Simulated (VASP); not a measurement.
# BeTe (R3m) in VASP: settings compared, part 2 of 3

VASP 6.6.1.

**3. Dielectric tensor, r2SCAN (epitaxial 111 strain -3.0%)**

Contents of INCAR:

```
SYSTEM = BeTe
ALGO = Normal
EDIFF = 1E-8
ENCUT = 520
ISIF = 2
ISMEAR = 0
LASPH = .True.
LCALCEPS = .True.
LCHARG = .False.
LMIXTAU = .True.
LREAL = .False.
LWAVE = .False.
METAGGA = R2SCAN
NELM = 100
PREC = Accurate
SIGMA = 0.01
```

Contents of KPOINTS:

```
k-points
0
Gamma
  6 6 6
  0 0 0
```

Contents of POSCAR:

```
BeTe
1.0
    0.0786808171      2.8224457338      2.8224457338
    2.8224457338      0.0786808171      2.8224457338
    2.8224457338      2.8224457338      0.0786808171
Be Te
1 1
Direct
    0.0016841411      0.0016841411      0.0016841411
    0.2483158589      0.2483158589      0.2483158589
```

Potentials or basis: VASP PAW PBE potentials, release 64 (Be, Te).

Command:

```sh
$ cat potpaw_PBE.64/Be/POTCAR potpaw_PBE.64/Te/POTCAR > POTCAR
$ mpirun -np 1 vasp_std > vasp.out
```

OUTCAR:

```text
SYSTEM = BeTe
   EDIFF = 1E-8
   ENCUT = 520
   ISIF = 2
   ISMEAR = 0
   LASPH = .True.
   LREAL = .False.
   METAGGA = R2SCAN
   NELM = 100
   PREC = Accurate

 ion  position               nearest neighbor table
   1  0.002  0.002  0.002-   2 2.40   2 2.40   2 2.40   2 2.44
   2  0.248  0.248  0.248-   1 2.40   1 2.40   1 2.40   1 2.44

  LATTYP: Found a trigonal (rhomboedric) cell.
 ALAT       =     3.9923164343
 COS(alpha) =     0.5276717905

  Lattice vectors:

 A1 = (   0.0786808171,   2.8224457338,   2.8224457338)
 A2 = (   2.8224457338,   0.0786808171,   2.8224457338)
 A3 = (   2.8224457338,   2.8224457338,   0.0786808171)

Analysis of symmetry for initial positions (statically):
=====================================================================
 Subroutine PRICEL returns:
 Original cell was already a primitive cell.

 Routine SETGRP: Setting up the symmetry group for a
 trigonal (rhombohedral) supercell.

 Subroutine GETGRP returns: Found  6 space group operations
 (whereof  6 operations were pure point group operations)
 out of a pool of 12 trial point group operations.

The static configuration has the point symmetry C_3v.

Analysis of symmetry for dynamics (positions and initial velocities):
=====================================================================
 Subroutine PRICEL returns:
 Original cell was already a primitive cell.

 Routine SETGRP: Setting up the symmetry group for a
 trigonal (rhombohedral) supercell.

 Subroutine GETGRP returns: Found  6 space group operations
 (whereof  6 operations were pure point group operations)
 out of a pool of 12 trial point group operations.

The dynamic configuration has the point symmetry C_3v.

[... 411 lines left out ...]
      2       0.1716      2.00000
      3       1.6536      2.00000
      4       2.0246      2.00000
      5   10000.0000      0.00000
      6   10000.0000      0.00000
      7   10000.0000      0.00000
      8   10000.0000      0.00000

 [... further k-points ...]

------------------------ aborting loop because EDIFF is reached ----------------------------------------

            Ionic dipole moment: p[ion]=(     8.54680     8.54680     8.54680 ) |e| Angst

 Total electronic dipole moment: p[elc]=(     0.04076     0.04076     0.05464 ) |e| Angst

 MACROSCOPIC STATIC DIELECTRIC TENSOR (including local field effects)
 ------------------------------------------------------
           6.901792     0.072461     0.072461
           0.072461     6.901792     0.072461
           0.072461     0.072461     6.901792
 ------------------------------------------------------

 PIEZOELECTRIC TENSOR (including local field effects) (e Angst)
          XX          YY          ZZ          XY          YZ          ZX
  --------------------------------------------------------------------------------
  x     0.05055    -0.06173    -0.06173    -0.03830    -1.31698    -0.03830
  y    -0.06173     0.05055    -0.06173    -0.03830    -0.03830    -1.31698
  z    -0.06173    -0.06173     0.05055    -1.31698    -0.03830    -0.03830

 PIEZOELECTRIC TENSOR (including local field effects) (C/m^2)
          XX          YY          ZZ          XY          YZ          ZX
  --------------------------------------------------------------------------------
  x     0.01880    -0.02295    -0.02295    -0.01424    -0.48970    -0.01424
  y    -0.02295     0.01880    -0.02295    -0.01424    -0.01424    -0.48970
  z    -0.02295    -0.02295     0.01880    -0.48970    -0.01424    -0.01424

 BORN EFFECTIVE CHARGES (including local field effects) (in |e|, cummulative output)
 ---------------------------------------------------------------------------------
 ion    1
    1     1.33747     0.05149     0.05149
    2     0.05149     1.33747     0.05149
    3     0.05149     0.05149     1.33747
 ion    2
    1    -1.33747    -0.05149    -0.05149
    2    -0.05149    -1.33747    -0.05149
    3    -0.05149    -0.05149    -1.33747

  FORCE on cell =-STRESS in cart. coord.  units (eV):
  Direction    XX          YY          ZZ          XY          YZ          ZX
  --------------------------------------------------------------------------------------
  -------------------------------------------------------------------------------------
  Total        0.9513777      0.9513777      0.9513777     -0.4410450     -0.4410450     -0.4410450
  in kB       35.3754998     35.3754998     35.3754998    -16.3995715    -16.3995715    -16.3995715
  external PRESSURE =      35.3754998 kB  Pullay stress =       0.0000000 kB

 VOLUME and BASIS-vectors are now :
 -----------------------------------------------------------------------------
  energy-cutoff  :      520.00
  volume of cell :       43.09
      direct lattice vectors                 reciprocal lattice vectors
     0.078680817  2.822445734  2.822445734    -0.184736454  0.179726257  0.179726257
     2.822445734  0.078680817  2.822445734     0.179726257 -0.184736454  0.179726257
     2.822445734  2.822445734  0.078680817     0.179726257  0.179726257 -0.184736454

 POSITION                                       TOTAL-FORCE (eV/Angst)
 -----------------------------------------------------------------------------------
      0.00964      0.00964      0.00964         0.001489      0.001489      0.001489
      1.42125      1.42125      1.42125        -0.001489     -0.001489     -0.001489
 -----------------------------------------------------------------------------------
    total drift:                                0.000056      0.000056      0.000056

  FREE ENERGIE OF THE ION-ELECTRON SYSTEM (eV)
  ---------------------------------------------------
  free  energy   TOTEN  =       -30.6375647459 eV

  energy  without entropy=      -30.6375647459  energy(sigma->0) =      -30.63756475
```

OSZICAR:

```text
N       E                     dE             d eps       ncg     rms          rms(c)
DAV:   1    -0.106573679471E+01   -0.10657E+01   -0.36434E+03   512   0.851E+02
DAV:   2    -0.310618241904E+02   -0.29996E+02   -0.28876E+02   760   0.106E+02
[... 13 lines left out ...]
DMP:   9    -0.306375645235E+02   -0.12305E-06   -0.13778E-06   544   0.324E-06   0.401E-07
DMP:  10    -0.306375646096E+02   -0.86119E-07   -0.90138E-07   544   0.188E-06   0.721E-07
DMP:  11    -0.306375646717E+02   -0.62078E-07   -0.58485E-07   544   0.106E-06   0.772E-07
DMP:  12    -0.306375647134E+02   -0.41762E-07   -0.32399E-07   544   0.517E-07   0.565E-07
DMP:  13    -0.306375647363E+02   -0.22853E-07   -0.14567E-07   544   0.224E-07   0.269E-07
DMP:  14    -0.306375647459E+02   -0.96271E-08   -0.58774E-08   544   0.104E-07   0.822E-08
   1 F= -.30637565E+02 E0= -.30637565E+02  d E =-.448722E-12
```

Run time: 17 min. Hardware: 1 thread of Oxide Virtual Turin-like, shared host; peak memory 0.24 GiB.

Results:

| Property | Result |
| --- | --- |
| Band gap on the k mesh | 2.05 eV (least direct gap 3.43 eV) |
| Electronic dielectric tensor (diagonal) | 6.90 |
| Born charges (mean of the diagonal) | Be +1.34; Te -1.34 e |

Levels at points of the mesh, in eV from the valence-band top:
```csv
k point,band 2,band 3,band 4,band 5,band 6,band 7
"(0.00, 0.00, 0.00)",-0.41,0.00,0.00,3.43,3.99,3.99
"(0.50, 0.00, 0.00)",-6.14,-1.53,-1.36,3.38,4.71,4.90
"(0.50, 0.50, 0.00)",-5.69,-3.19,-2.85,2.05,2.86,10.54
"(0.50, 0.50, 0.50)",-6.18,-1.13,-1.13,3.90,5.03,5.03
```

Electronic dielectric tensor:
```
6.90 0.07 0.07
0.07 6.90 0.07
0.07 0.07 6.90
```

Born effective charge tensors (e):
atom 1, Be
```
1.34 0.05 0.05
0.05 1.34 0.05
0.05 0.05 1.34
```
atom 2, Te
```
-1.34 -0.05 -0.05
-0.05 -1.34 -0.05
-0.05 -0.05 -1.34
```

Dipole moments of the cell (e·Å, modulo the quantum): ionic 8.547, 8.547, 8.547; electronic 0.041, 0.041, 0.055

Caveat: the cell differs from its parent crystal (epitaxial 111 strain -3.0%); the PAW data sets were made with another functional, which shifts forces and pressure a little; spin-orbit coupling is left out, which moves the levels of the heavy elements. A k mesh can miss the band edges.

**4. Dielectric tensor, r2SCAN (epitaxial 111 strain -1.0%)**

Contents of INCAR:

```
SYSTEM = BeTe
PREC     = Accurate       ! precision mode
ENCUT    = 520            ! plane-wave cutoff, eV
EDIFF    = 1E-8           ! SCF threshold, eV
ISMEAR   = 0              ! smearing method
SIGMA    = 0.01           ! smearing width, eV
LREAL    = .False.        ! projectors in reciprocal space
LASPH    = .True.         ! aspherical terms in the spheres
NELM     = 60             ! most SCF steps
ALGO     = Normal         ! electronic algorithm
ISIF     = 2              ! what is computed and relaxed
LWAVE    = .False.        ! write WAVECAR
LCHARG   = .False.        ! write CHGCAR
METAGGA  = R2SCAN         ! meta-GGA
LMIXTAU  = .True.       
LCALCEPS = .True.
```

Contents of KPOINTS:

```
regular mesh
0
Gamma
  6 6 6
  0 0 0
```

Contents of POSCAR:

```
BeTe
1.0
    0.0260618416      2.8263992308      2.8263992308
    2.8263992308      0.0260618416      2.8263992308
    2.8263992308      2.8263992308      0.0260618416
Be Te
1 1
Direct
    0.0005241536      0.0005241536      0.0005241536
    0.2494758464      0.2494758464      0.2494758464
```

Potentials or basis: VASP PAW PBE potentials, release 64 (Be, Te).

Command:

```sh
$ cat potpaw_PBE.64/Be/POTCAR potpaw_PBE.64/Te/POTCAR > POTCAR
$ mpirun -np 1 vasp_std > vasp.out
```

OUTCAR:

```text
SYSTEM = BeTe
   PREC = Accurate
   ENCUT = 520
   EDIFF = 1E-8
   ISMEAR = 0
   LREAL = .False.
   LASPH = .True.
   NELM = 60
   ISIF = 2
   METAGGA = R2SCAN

 ion  position               nearest neighbor table
   1  0.001  0.001  0.001-   2 2.43   2 2.43   2 2.43   2 2.45
   2  0.249  0.249  0.249-   1 2.43   1 2.43   1 2.43   1 2.45

  LATTYP: Found a trigonal (rhomboedric) cell.
 ALAT       =     3.9972170873
 COS(alpha) =     0.5091992164

  Lattice vectors:

 A1 = (   0.0260618416,   2.8263992308,   2.8263992308)
 A2 = (   2.8263992308,   0.0260618416,   2.8263992308)
 A3 = (   2.8263992308,   2.8263992308,   0.0260618416)

Analysis of symmetry for initial positions (statically):
=====================================================================
 Subroutine PRICEL returns:
 Original cell was already a primitive cell.

 Routine SETGRP: Setting up the symmetry group for a
 trigonal (rhombohedral) supercell.

 Subroutine GETGRP returns: Found  6 space group operations
 (whereof  6 operations were pure point group operations)
 out of a pool of 12 trial point group operations.

The static configuration has the point symmetry C_3v.

Analysis of symmetry for dynamics (positions and initial velocities):
=====================================================================
 Subroutine PRICEL returns:
 Original cell was already a primitive cell.

 Routine SETGRP: Setting up the symmetry group for a
 trigonal (rhombohedral) supercell.

 Subroutine GETGRP returns: Found  6 space group operations
 (whereof  6 operations were pure point group operations)
 out of a pool of 12 trial point group operations.

The dynamic configuration has the point symmetry C_3v.

[... 411 lines left out ...]
      2      -0.0399      2.00000
      3       1.4482      2.00000
      4       1.7788      2.00000
      5   10000.0000      0.00000
      6   10000.0000      0.00000
      7   10000.0000      0.00000
      8   10000.0000      0.00000

 [... further k-points ...]

------------------------ aborting loop because EDIFF is reached ----------------------------------------

            Ionic dipole moment: p[ion]=(     8.50638     8.50638     8.50638 ) |e| Angst

 Total electronic dipole moment: p[elc]=(     0.02375     0.02375     0.03799 ) |e| Angst

 MACROSCOPIC STATIC DIELECTRIC TENSOR (including local field effects)
 ------------------------------------------------------
           6.815647     0.030421     0.030421
           0.030421     6.815647     0.030421
           0.030421     0.030421     6.815647
 ------------------------------------------------------

 PIEZOELECTRIC TENSOR (including local field effects) (e Angst)
          XX          YY          ZZ          XY          YZ          ZX
  --------------------------------------------------------------------------------
  x     0.01356    -0.02182    -0.02182    -0.01403    -1.39859    -0.01403
  y    -0.02182     0.01356    -0.02182    -0.01403    -0.01403    -1.39859
  z    -0.02182    -0.02182     0.01356    -1.39859    -0.01403    -0.01403

 PIEZOELECTRIC TENSOR (including local field effects) (C/m^2)
          XX          YY          ZZ          XY          YZ          ZX
  --------------------------------------------------------------------------------
  x     0.00488    -0.00785    -0.00785    -0.00505    -0.50318    -0.00505
  y    -0.00785     0.00488    -0.00785    -0.00505    -0.00505    -0.50318
  z    -0.00785    -0.00785     0.00488    -0.50318    -0.00505    -0.00505

 BORN EFFECTIVE CHARGES (including local field effects) (in |e|, cummulative output)
 ---------------------------------------------------------------------------------
 ion    1
    1     1.40002     0.01691     0.01691
    2     0.01691     1.40002     0.01691
    3     0.01691     0.01691     1.40002
 ion    2
    1    -1.40002    -0.01691    -0.01691
    2    -0.01691    -1.40002    -0.01691
    3    -0.01691    -0.01691    -1.40002

  FORCE on cell =-STRESS in cart. coord.  units (eV):
  Direction    XX          YY          ZZ          XY          YZ          ZX
  --------------------------------------------------------------------------------------
  -------------------------------------------------------------------------------------
  Total        0.3427229      0.3427229      0.3427229     -0.1399345     -0.1399345     -0.1399345
  in kB       12.3302462     12.3302462     12.3302462     -5.0344660     -5.0344660     -5.0344660
  external PRESSURE =      12.3302462 kB  Pullay stress =       0.0000000 kB

 VOLUME and BASIS-vectors are now :
 -----------------------------------------------------------------------------
  energy-cutoff  :      520.00
  volume of cell :       44.53
      direct lattice vectors                 reciprocal lattice vectors
     0.026061842  2.826399231  2.826399231    -0.179369328  0.177730500  0.177730500
     2.826399231  0.026061842  2.826399231     0.177730500 -0.179369328  0.177730500
     2.826399231  2.826399231  0.026061842     0.177730500  0.177730500 -0.179369328

 POSITION                                       TOTAL-FORCE (eV/Angst)
 -----------------------------------------------------------------------------------
      0.00298      0.00298      0.00298         0.000560      0.000560      0.000560
      1.41674      1.41674      1.41674        -0.000560     -0.000560     -0.000560
 -----------------------------------------------------------------------------------
    total drift:                               -0.000119     -0.000119     -0.000119

  FREE ENERGIE OF THE ION-ELECTRON SYSTEM (eV)
  ---------------------------------------------------
  free  energy   TOTEN  =       -30.6749779811 eV

  energy  without entropy=      -30.6749779811  energy(sigma->0) =      -30.67497798
```

OSZICAR:

```text
N       E                     dE             d eps       ncg     rms          rms(c)
DAV:   1    -0.287044482380E+01   -0.28704E+01   -0.34851E+03   512   0.823E+02
DAV:   2    -0.309500358624E+02   -0.28080E+02   -0.27290E+02   680   0.103E+02
[... 13 lines left out ...]
DMP:   9    -0.306749777600E+02   -0.11792E-06   -0.13981E-06   544   0.332E-06   0.331E-07
DMP:  10    -0.306749778442E+02   -0.84267E-07   -0.93248E-07   544   0.195E-06   0.732E-07
DMP:  11    -0.306749779068E+02   -0.62626E-07   -0.61027E-07   544   0.110E-06   0.820E-07
DMP:  12    -0.306749779492E+02   -0.42319E-07   -0.33504E-07   544   0.528E-07   0.595E-07
DMP:  13    -0.306749779717E+02   -0.22561E-07   -0.14850E-07   544   0.228E-07   0.276E-07
DMP:  14    -0.306749779811E+02   -0.93657E-08   -0.59172E-08   544   0.106E-07   0.811E-08
   1 F= -.30674978E+02 E0= -.30674978E+02  d E =-.111685E-11
```

stdout:

```text
POSCAR found type information on POSCAR BeTe
 POSCAR found :  2 types and       2 ions
 scaLAPACK will be used
 -----------------------------------------------------------------------------
|                                                                             |
[... 105 lines left out ...]
 p_tot=(  0.853E+01  0.853E+01  0.854E+01 )
dp_tot=(  0.755E-04  0.755E-04  0.144E-01 )  diag[e(oo)]=(    ---      ---    6.84564 )
 p_tot=(  0.853E+01  0.853E+01  0.854E+01 )
dp_tot=(  0.751E-04  0.751E-04  0.143E-01 )  diag[e(oo)]=(    ---      ---    6.82683 )
 final diagonalization full
 p_tot=(  0.853E+01  0.853E+01  0.854E+01 )
dp_tot=(  0.749E-04  0.749E-04  0.143E-01 )  diag[e(oo)]=(    ---      ---    6.81565 )
```

It took 17 min on 1 thread of Oxide Virtual Turin-like, shared host; peak memory 0.25 GiB.

Results:

| Property | Result |
| --- | --- |
| Band gap on the k mesh | 2.28 eV (least direct gap 3.85 eV) |
| Electronic dielectric tensor (diagonal) | 6.82 |
| Born charges (mean of the diagonal) | Be +1.40; Te -1.40 e |

Levels at points of the mesh, in eV from the valence-band top:
| k point | band 2 | band 3 | band 4 | band 5 | band 6 | band 7 |
| --- | --- | --- | --- | --- | --- | --- |
| (0.00, 0.00, 0.00) | -0.12 | 0.00 | 0.00 | 3.85 | 4.02 | 4.02 |
| (0.50, 0.00, 0.00) | -5.82 | -1.26 | -1.22 | 3.48 | 4.92 | 4.99 |
| (0.50, 0.50, 0.00) | -5.40 | -2.85 | -2.74 | 2.28 | 2.95 | 10.52 |
| (0.50, 0.50, 0.50) | -5.83 | -1.14 | -1.14 | 3.64 | 5.03 | 5.03 |

Electronic dielectric tensor:
```
6.82 0.03 0.03
0.03 6.82 0.03
0.03 0.03 6.82
```

Born effective charge tensors (e):
atom 1, Be
```
1.40 0.02 0.02
0.02 1.40 0.02
0.02 0.02 1.40
```
atom 2, Te
```
-1.40 -0.02 -0.02
-0.02 -1.40 -0.02
-0.02 -0.02 -1.40
```

Dipole moments of the cell (e·Å, modulo the quantum): ionic 8.506, 8.506, 8.506; electronic 0.024, 0.024, 0.038

Caveat: the cell differs from its parent crystal (epitaxial 111 strain -1.0%); the PAW data sets were made with another functional, which shifts forces and pressure a little; spin-orbit coupling is left out, which moves the levels of the heavy elements. A k mesh can miss the band edges.

(Part 2 of 3 ends here.)
